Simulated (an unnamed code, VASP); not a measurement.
Two plane-wave programs on OsBrCl

File INCAR:

```
SYSTEM = OsBrCl
PREC     = Accurate       ! precision mode
ENCUT    = 520            ! plane-wave cutoff, eV
EDIFF    = 1E-6           ! SCF threshold, eV
ISMEAR   = 0              ! smearing method
SIGMA    = 0.01           ! smearing width, eV
LREAL    = .FALSE.        ! projectors in reciprocal space
LASPH    = .TRUE.         ! aspherical terms in the spheres
NELM     = 100            ! most SCF steps
ALGO     = Normal         ! electronic algorithm
ISIF     = 2              ! what is computed and relaxed
LWAVE    = .FALSE.        ! write WAVECAR
LCHARG   = .FALSE.        ! write CHGCAR
LDIPOL   = .TRUE.       
IDIPOL   = 3            
DIPOL    = 0.5 0.5 0.301
NBANDS   = 18             ! bands
```

The input KPOINTS:

```
Automatic mesh
0
G
  12 12 1
  0 0 0
```

The input POSCAR:

```
OsBrCl
1.0
    3.7160303844      0.0000000000      0.0000000000
   -1.8580151922      3.2181767141      0.0000000000
    0.0000000000      0.0000000000     29.9062340536
Os Cl Br
1 1 1
Direct
    0.0000000000      0.0000000000      0.3016662236
    0.3333333333      0.6666666667      0.3418530660
    0.6666666667      0.3333333333      0.2593025084
```

Input for the unnamed code:

```yaml
crystal:
  lattice:
    - [3.7160303844, 0.0, 0.0]
    - [-1.8580151922, 3.2181767141, 0.0]
    - [0.0, 0.0, 29.9062340536]
  atoms:
    - { symbol: Os, position: [0.0, 0.0, 0.3016662236] }
    - { symbol: Cl, position: [0.3333333333, 0.6666666667, 0.341853066] }
    - { symbol: Br, position: [0.6666666667, 0.3333333333, 0.2593025084] }
  periodic: [true, true, false]
kpoints:
  mp_grid: { grid: [12, 12, 1] }
  band_path:
    path:
      - [0.0, 0.0, 0.0]
      - [0.5, 0.0, 0.0]
      - [0.3333333333, 0.3333333333, 0.0]
      - [0.0, 0.234375, 0.0]
      - [0.0, 0.25, 0.0]
    npoints: 1
hamiltonian:
  xc: lda
scf:
  occupations: { method: fixed }
  n_extra_bands: 4
output:
  forces: true
  stress: true
  eigenvalues: true
```

Alike in both runs: task single point; functional LDA; k mesh 12 × 12 × 1; no spin polarisation.

```csv
,VASP,unnamed code
version,VASP 6.6.1,unnamed code
potentials or method,"VASP PAW LDA potentials, release 64 (Os, Cl, Br)","plane waves, PAW"
plane-wave cutoff (eV),520,420
occupations,"gaussian, width 0.01 eV",fixed
valence electrons in the cell,22,30
```

VASP gave:

* gap on the k mesh at the Fermi level (eV): 1.15
* rms of the force components (eV/Å): 0.360

Q: What did the unnamed code give for the same quantities?

A: gap on the k mesh at the Fermi level (eV): 1.15; rms of the force components (eV/Å): 0.399.

LDA's correlation is that of Perdew and Zunger in VASP and of Perdew and Wang (1992) in the unnamed code. Atom by atom the forces differ by 0.042 eV/Å (rms over components). VASP's potentials hold 22 valence electrons a cell and the unnamed code's 30, so a difference there can come from the potentials and not from the codes.

Neither program's run includes spin-orbit coupling.

How long it took:

|  | unnamed code | VASP |
| --- | --- | --- |
| wall time | 9.4 s | not given |
| run on | 4 threads | 1 core |
| processor | Arm Neoverse N1 | Intel Xeon 6975P-C (Granite Rapids) |
| launch command | `dft run input.yaml --threads 4 --pin off --max-ram 5529MiB --backend cpu --events-out ev --progress --plain --runs-dir out` | `mpirun -np 1 vasp_std > vasp.out` |

Each time is that of a single run on a host shared with other jobs, which can slow it. A run may also have computed things that aren't shown. The unnamed code was a development build. These times show the scale of the cost.
